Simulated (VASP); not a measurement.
Input of a VASP 6.6.1 run:

Contents of POSCAR:

```
ZnSe
1.0
    0.0000000000      2.8700000000      2.8700000000
    2.8700000000      0.0000000000      2.8700000000
    2.8700000000      2.8700000000      0.0000000000
Zn Se
1 1
Direct
    0.0060350202      0.0060350202      0.0060350202
    0.2500000000      0.2500000000      0.2500000000
```

File INCAR.step1:

```
  ALGO = Normal
  EDIFF = 1E-5
  ENCUT = 520
  GGA = PE
  ISIF = 2
  ISMEAR = -1
  LASPH = True
  LREAL = False
  LWAVE = True
  NBANDS = 16
  NELM = 100
  PREC = Accurate
  SIGMA = 0.05
```

Contents of INCAR.step2:

```
  ALGO = Normal
  EDIFF = 1E-6
  ENCUT = 520
  GGA = PE
  HFSCREEN = 0.2079
  ISIF = 2
  ISMEAR = -1
  ISTART = 1
  LASPH = True
  LCHARG = True
  LELF = True
  LHFCALC = True
  LREAL = False
  LVHAR = True
  LWAVE = False
  NBANDS = 16
  NELM = 100
  PREC = Accurate
  PRECFOCK = Normal
  SIGMA = 0.05
```

The input KPOINTS:

```
k-points
0
Gamma
  4 4 4
```

Potentials or basis: VASP PAW PBE potentials, release 64 (Zn, Se).

The run is started by

```sh
$ cat potpaw_PBE.64/Zn/POTCAR potpaw_PBE.64/Se/POTCAR > POTCAR
$ cp INCAR.step1 INCAR
$ mpirun -np 1 vasp_std > vasp.out
$ cp INCAR.step2 INCAR
$ mpirun -np 1 vasp_std > vasp.out
```

**Question.** Estimate the pressure.

**Answer.** -0.9 GPa.

**Question.** What does it give for the band gap on the k mesh?

**Answer.** 2.21 eV.

**Question.** What does it give for the largest force?

**Answer.** 0.344 eV/Å.

Stress tensor (GPa, compression positive):
```
-0.87  0.59  0.59
 0.59 -0.87  0.59
 0.59  0.59 -0.87
```

Caveat: the k points lie up to 0.47 Å⁻¹ apart; the PAW data sets were made with another functional, which shifts forces and pressure a little.

The HSE06 single point behind this (2 atoms in its input) took 7.9 min of wall time on one MPI rank of Intel Xeon Platinum 8488C (Sapphire Rapids). The host was shared with other jobs, which can slow a run.
